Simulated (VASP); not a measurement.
Here is a VASP 6.6.1 calculation.

The input INCAR:

```
SYSTEM = SiGe
PREC = Accurate
ENCUT = 410
EDIFF = 1E-6
ISMEAR = 0
SIGMA = 0.1
LREAL = .False.
LASPH = .True.
NELM = 120
ALGO = Normal
ISIF = 2
LWAVE = .False.
LCHARG = .False.
LDIPOL = .True.
IDIPOL = 3
DIPOL = 0.5 0.5 0.500
GGA = CA
NBANDS = 16
GGA_COMPAT = .False.
NELMDL = -8
```

KPOINTS

```
Automatic mesh
0
Gamma
  12 12 1
  0 0 0
```

POSCAR

```
SiGe
1.0
    3.9310000000      0.0000000000      0.0000000000
   -1.9655000000      3.4043458623      0.0000000000
    0.0000000000      0.0000000000     28.0000000000
Si Ge
1 1
Direct
    0.3333333333      0.6666666667      0.5178571429
    0.6666666667      0.3333333333      0.4821428571
```

Potentials or basis: VASP PAW LDA potentials, release 64 (Si, Ge_d).

Command:

```console
$ cat potpaw_LDA.64/Si/POTCAR potpaw_LDA.64/Ge_d/POTCAR > POTCAR
$ mpirun -np 1 vasp_std > vasp.out
```

Problem. Estimate the largest force.

Solution. 1.862 eV/Å.

Problem. What does it give for the band gap on the k mesh?

Solution. Zero (bands 9 and 10 overlap by 0.54 eV).

Forces on the atoms (eV/Å):
```
Si   0.000  0.000 -1.862
Ge   0.000  0.000  1.862
```

Time and hardware: the LDA single point behind this (2 atoms in its input) took 3.6 min of wall time on one MPI rank of Intel Xeon (Emerald Rapids). The host was shared with other jobs, which can slow a run.
